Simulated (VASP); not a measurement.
# Sn2NO2 in VASP: single point with PBE+D3(BJ)

Aim: the single point of Sn2NO2 with PBE+D3(BJ).

Everything below comes from runs of VASP 6.6.1. Logs are shortened: lines on timing, memory, paths and dates and some standing lists are left out, and cuts for length are marked.

**1. The cell of the first run**

The cell holds a slab with vacuum, 10 atoms: a = 3.836 Å, b = 6.114 Å, c = 23.222 Å, α = 90.00°, β = 90.00°, γ = 90.00°.

**2. Single point, PBE+D3(BJ)**

INCAR reads:

```
PREC     = Accurate       # precision mode
ENCUT    = 520            # plane-wave cutoff, eV
EDIFF    = 1E-6           # SCF threshold, eV
ISMEAR   = 0              # smearing method
SIGMA    = 0.1            # smearing width, eV
LREAL    = F              # projectors in reciprocal space
LASPH    = T              # aspherical terms in the spheres
NELM     = 120            # most SCF steps
ALGO     = Normal         # electronic algorithm
ISIF     = 2              # what is computed and relaxed
LWAVE    = F              # write WAVECAR
LCHARG   = T              # write CHGCAR
LDIPOL   = T            
IDIPOL   = 3            
DIPOL    = 0.5 0.5 0.324
GGA      = PE             # functional
IVDW     = 12             # dispersion correction
LELF     = T              # ELF
LVHAR    = T            
LVACPOTAV= T            
NBANDS   = 56             # bands
GGA_COMPAT= F            
NELMDL   = -8
```

KPOINTS reads:

```
regular mesh
0
Gamma
  7 5 1
```

POSCAR reads:

```
Sn2NO2
1.0
    3.8363720854      0.0000000000      0.0000000000
    0.0000000000      6.1139355937      0.0000000000
    0.0000000000      0.0000000000     23.2216647157
O Sn N
4 4 2
Direct
    0.0000000000      0.3937311051      0.1722529392
    0.5000000000      0.5905966576      0.2365705673
    0.0000000000      0.7891442786      0.3005721503
    0.5000000000      0.9914786678      0.3626641250
    0.5000000000      0.2462583311      0.2035430123
    0.0000000000      0.7380694316      0.2052804941
    0.5000000000      0.6484830883      0.3348315348
    0.0000000000      0.1189669940      0.3315166307
    0.7500000000      1.2414786678      0.5219980938
    0.7500000000      1.2414786678      0.5693676520
```

Potentials or basis: VASP PAW PBE potentials, release 64 (O, Sn_d, N).

Run with:

```bash
cat potpaw_PBE.64/O/POTCAR potpaw_PBE.64/Sn_d/POTCAR potpaw_PBE.64/N/POTCAR > POTCAR
mpirun -np 1 vasp_std > vasp.out
```

OUTCAR:

```text
PREC = Accurate
   ENCUT = 520
   EDIFF = 1E-6
   ISMEAR = 0
   LREAL = F
   LASPH = T
   NELM = 120
   ISIF = 2
   GGA = PE
   IVDW = 12
   NELMDL = -8
 IVDW          = 12

 ion  position               nearest neighbor table
   1  0.000  0.394  0.172-   6 2.24   5 2.24   5 2.24
   2  0.500  0.591  0.237-   5 2.24   6 2.24   6 2.24   7 2.31
   3  0.000  0.789  0.301-   8 2.14   6 2.23   7 2.25   7 2.25
   4  0.500  0.991  0.363-   8 2.19   8 2.19   7 2.19
   5  0.500  0.246  0.204-   1 2.24   1 2.24   2 2.24   6 3.57   6 3.57   8 3.62   8 3.62   6 3.65
                             6 3.65
   6  0.000  0.738  0.205-   3 2.23   1 2.24   2 2.24   2 2.24   5 3.57   5 3.57   7 3.61   7 3.61
                             5 3.65   5 3.65   8 3.74
   7  0.500  0.648  0.335-   4 2.19   3 2.25   3 2.25   2 2.31   8 3.46   8 3.46   6 3.61   6 3.61

   8  0.000  0.119  0.332-   3 2.14   4 2.19   4 2.19   7 3.46   7 3.46   5 3.62   5 3.62   6 3.74

   9  0.750  0.241  0.522-  10 1.10
  10  0.750  0.241  0.569-   9 1.10

  LATTYP: Found a simple orthorhombic cell.
 ALAT       =     3.8363720854
 B/A-ratio  =     1.5936763843
 C/A-ratio  =     6.0530272348

  Lattice vectors:

 A1 = (   3.8363720854,   0.0000000000,   0.0000000000)
 A2 = (   0.0000000000,   6.1139355937,   0.0000000000)
 A3 = (   0.0000000000,   0.0000000000,  23.2216647157)

Analysis of symmetry for initial positions (statically):
=====================================================================
 Subroutine PRICEL returns:
 Original cell was already a primitive cell.

 Routine SETGRP: Setting up the symmetry group for a
 simple orthorhombic supercell.

 Subroutine GETGRP returns: Found  1 space group operations
 (whereof  1 operations were pure point group operations)
 out of a pool of  8 trial point group operations.

The static configuration has the point symmetry C_1 .

Analysis of symmetry for dynamics (positions and initial velocities):
=====================================================================
 Subroutine PRICEL returns:
 Original cell was already a primitive cell.

 Routine SETGRP: Setting up the symmetry group for a
 simple orthorhombic supercell.

 Subroutine GETGRP returns: Found  1 space group operations
 (whereof  1 operations were pure point group operations)
 out of a pool of  8 trial point group operations.

The dynamic configuration has the point symmetry C_1 .

[... 118 lines left out ...]
   NELECT =      90.0000    total number of electrons
   NUPDOWN=      -1.0000    fix difference up-down
   EMIN   =  10.00;   EMAX   =-10.00  energy-range for DOS
   EFERMI =   0.00;   METHOD = LEGACY
   ISMEAR =     0;   SIGMA  =   0.10  broadening in eV -4-tet -1-fermi 0-gaus
   EFERMI_NEDOS =   21; number of points for ismear=-14 and -15
   IALGO  =     38    algorithm
   IMIX   =      4    mixing-type and parameters
     AMIX     =   0.40;   BMIX     =  1.00
     AMIX_MAG =   1.60;   BMIX_MAG =  1.00
  volume/ion in A,a.u.               =      54.47       367.56
  Fermi-wavevector in a.u.,A,eV,Ry     =   0.898347  1.697629 10.980268  0.807027
  Thomas-Fermi vector in A             =   2.021045
   LORBIT       =      0    0 simple, 1 ext, 2 COOP (PROOUT), +10 PAW based schemes
   GGA     = PE    functional components
   LHFCALC =     F    Hartree Fock is set to
   AEXX    =    0.0000 exact exchange contribution
   IVDW    =    12    specifies the selected vdW correction
   LEPSILON=     F    determine dielectric tensor
   LRPA    =     F    only Hartree local field effects (RPA)
 non-spin polarized calculation
 Gauss-broadening in eV      SIGMA  =   0.10
  energy-cutoff  :      520.00
  volume of cell :      544.67
 maximum number of plane-waves:     14701
 NGX is ok and might be reduce to    30
   NGX = 15   NGY = 23   NGZ = 87

 dipolmoment           0.000000      0.000000      0.000025 electrons x Angstroem

 number of electron      90.0000017 magnetization

 dipolmoment           0.000000      0.000000     -0.028981 electrons x Angstroem

 Free energy of the ion-electron system (eV)
  ---------------------------------------------------
  ext. energy  EPLUGINS =         0.00000000
  ---------------------------------------------------
  free energy    TOTEN  =       -60.92288824 eV

  energy without entropy =      -60.92288824  energy(sigma->0) =      -60.92288824

 E-fermi :  -0.8891     XC(G=0):  -3.9103

 val. band max:       -1.3245222508   @ k =   0.0000   0.0000   0.0000
 cond. band min:      -0.4201312768   @ k =   0.0000   0.2000   0.0000
 fundamental gap:      0.9043909740
 Fermi energy:        -0.8890633175

 k-point     1 :       0.0000    0.0000    0.0000
  band No.  band energies     occupation
      1     -25.4631      2.00000
      2     -23.0084      2.00000
      3     -22.8806      2.00000
      4     -22.8502      2.00000
      5     -22.8046      2.00000
      6     -22.7423      2.00000
[... 1051 lines left out ...]
     55       3.7954      0.00000
     56       4.3355      0.00000

------------------------ aborting loop because EDIFF is reached ----------------------------------------

 Edisp (eV)   -1.26898

 E8    (eV) :    -0.5615

  FORCE on cell =-STRESS in cart. coord.  units (eV):
  Direction    XX          YY          ZZ          XY          YZ          ZX
  --------------------------------------------------------------------------------------
  -------------------------------------------------------------------------------------
  Total      -4.63645    -1.54185     2.14995     0.00795     0.02388     0.02027
  in kB     -13.63832    -4.53543     6.32419     0.02338     0.07025     0.05963
  external pressure =       -3.95 kB  Pullay stress =        0.00 kB

 VOLUME and BASIS-vectors are now :
 -----------------------------------------------------------------------------
  energy-cutoff  :      520.00
  volume of cell :      544.67
      direct lattice vectors                 reciprocal lattice vectors
     3.836372085  0.000000000  0.000000000     0.260662933  0.000000000  0.000000000
     0.000000000  6.113935594  0.000000000     0.000000000  0.163560768  0.000000000
     0.000000000  0.000000000 23.221664716     0.000000000  0.000000000  0.043063235

 POSITION                                       TOTAL-FORCE (eV/Angst)
 -----------------------------------------------------------------------------------
      0.00000      2.40725      4.00000         0.000063     -0.331419      0.307491
      1.91819      3.61087      5.49356        -0.000164     -0.245727      0.378589
      0.00000      4.82478      6.97979        -0.001221     -0.012940     -0.001354
      1.91819      6.06184      8.42166        -0.003022     -0.010881      0.029653
      1.91819      1.50561      4.72661         0.000031      1.260242     -0.109791
      0.00000      4.51251      4.76695         0.000005     -0.679869     -0.631831
      1.91819      3.96478      7.77535         0.000360     -0.076524      0.053139
      0.00000      0.72736      7.69837        -0.002494      0.093670      0.011184
      2.87728      1.47639     12.12166         0.012748      0.010575     -2.136880
      2.87728      1.47639     13.22166        -0.006306     -0.007127      2.099802
 -----------------------------------------------------------------------------------
    total drift:                                0.000006      0.000825     -0.000220

  FREE ENERGIE OF THE ION-ELECTRON SYSTEM (eV)
  ---------------------------------------------------
  free  energy   TOTEN  =       -62.1918649590 eV

  energy  without entropy=      -62.1918649590  energy(sigma->0) =      -62.19186496

 vacuum level on the upper side and lower side of the slab         3.152         3.375
```

stdout:

```text
POSCAR found type information on POSCAR O SnN
 POSCAR found :  3 types and      10 ions
 scaLAPACK will be used
 LDA part: xc-table for (Slater+PW92), standard interpolation
 POSCAR, INCAR and KPOINTS ok, starting setup
 FFT: planning ... GRIDC
 FFT: planning ... GRID_SOFT
 FFT: planning ... GRID
 WAVECAR not read
 entering main loop
 -----------------------------------------------------------------------------
|                                                                             |
|           W    W    AA    RRRRR   N    N  II  N    N   GGGG   !!!           |
|           W    W   A  A   R    R  NN   N  II  NN   N  G    G  !!!           |
|           W    W  A    A  R    R  N N  N  II  N N  N  G       !!!           |
|           W WW W  AAAAAA  RRRRR   N  N N  II  N  N N  G  GGG   !            |
|           WW  WW  A    A  R   R   N   NN  II  N   NN  G    G                |
|           W    W  A    A  R    R  N    N  II  N    N   GGGG   !!!           |
|                                                                             |
|     Did not find any points to average over, which means that no vacuum     |
|     field-free region was found. Please increase the size of  your cell     |
|     in the dimension of the dipole correction to obtain accurate            |
|     workfunction values.                                                    |
|                                                                             |
 -----------------------------------------------------------------------------
```

Run time: 37 min. Hardware: 1 thread of Intel Xeon 8259CL, shared host; peak memory 0.82 GiB.

What came out:

| Property | Result |
| --- | --- |
| Free energy | -62.1919 eV |
| Largest force | 2.137 eV/Å |
| Band gap on the k mesh | 0.90 eV (least direct gap 0.95 eV) |
| Dispersion energy per atom | -0.127 eV |

Forces on the atoms (eV/Å):
```
O    0.000 -0.331  0.307
O    0.000 -0.246  0.379
O   -0.001 -0.013 -0.001
O   -0.003 -0.011  0.030
Sn   0.000  1.260 -0.110
Sn   0.000 -0.680 -0.632
Sn   0.000 -0.077  0.053
Sn  -0.002  0.094  0.011
N    0.013  0.011 -2.137
N   -0.006 -0.007  2.100
```

Caveat: the standard files for N, O and F lose accuracy on very short bonds; spin-orbit coupling is left out, which moves the levels of the heavy elements.
